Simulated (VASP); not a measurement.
Set up this calculation in VASP 6.6.1, as the native input.

```
Task                   : single point
Functional             : r2SCAN
Potentials or basis    : VASP PAW PBE potentials, release 64 (K_sv, Ta_sv_GW, O)
Cutoff                 : 770 eV
k mesh                 : 6 × 6 × 6
Occupations            : gaussian, width 0.05 eV
Spin                   : no spin polarisation
Dipole correction      : no
Further INCAR settings : ALGO = Normal; EDIFF = 1e-06; NBANDS = 28
```

Crystal: KTaO3.

```
CELL_PARAMETERS angstrom
3.98830 0.00000 0.00000
0.00000 3.98830 0.00000
0.00000 0.00000 3.78889
ATOMIC_POSITIONS crystal
K 0.50000 0.50000 0.50000
Ta 0.00000 0.00000 0.00000
O 0.50000 0.00000 0.00000
O 0.00000 0.50000 0.00000
O 0.00000 0.00000 0.50000
```

This cell differs from its parent crystal: strain +0.000 along x and y, -0.050 along z.

These files were run (other wordings do the same):

POSCAR

```
KTaO3
1.0
    3.9883000000      0.0000000000      0.0000000000
    0.0000000000      3.9883000000      0.0000000000
    0.0000000000      0.0000000000      3.7888850000
K Ta O
1 1 3
Direct
    0.5000000000      0.5000000000      0.5000000000
    0.0000000000      0.0000000000      0.0000000000
    0.5000000000      0.0000000000      0.0000000000
    0.0000000000      0.5000000000      0.0000000000
    0.0000000000      0.0000000000      0.5000000000
```

INCAR.step1

```
PREC = Accurate
ENCUT = 770
ISMEAR = 0
SIGMA = 0.05
LREAL = F
LASPH = T
NELM = 120
NBANDS = 28
GGA = PE
ALGO = Normal
EDIFF = 1E-5
LWAVE = T
LCHARG = F
GGA_COMPAT = F
```

INCAR.step2

```
PREC = Accurate
ENCUT = 770
EDIFF = 1E-6
ISMEAR = 0
SIGMA = 0.05
LREAL = F
LASPH = T
NELM = 120
ALGO = Normal
ISIF = 2
LWAVE = F
LCHARG = F
METAGGA = R2SCAN
LMIXTAU = T
NBANDS = 28
ISTART = 1
GGA_COMPAT = F
```

KPOINTS

```
regular mesh
0
Gamma
  6 6 6
```

Potentials or basis: VASP PAW PBE potentials, release 64 (K_sv, Ta_sv_GW, O).

The run is started by

```console
$ cat potpaw_PBE.64/K_sv/POTCAR potpaw_PBE.64/Ta_sv_GW/POTCAR potpaw_PBE.64/O/POTCAR > POTCAR
$ cp INCAR.step1 INCAR
$ mpirun -np 1 vasp_std > vasp.out
$ cp INCAR.step2 INCAR
$ mpirun -np 1 vasp_std > vasp.out
```

Results of the run:

```
Pressure               : 14.0 GPa
Band gap on the k mesh : 2.64 eV (least direct gap 3.25 eV)
```

Caveat: the cell differs from its parent crystal (strain +0.000 along x and y, -0.050 along z); the stress differs along the axes, from 5 to 31 GPa; the PAW data sets were made with another functional, which shifts forces and pressure a little; spin-orbit coupling is left out, which moves the levels of the heavy elements.

It took 3.8 min on 1 thread of Intel(R) Xeon(R) Platinum 8488C (Sapphire Rapids), on a shared host, peak memory 0.3 GiB.
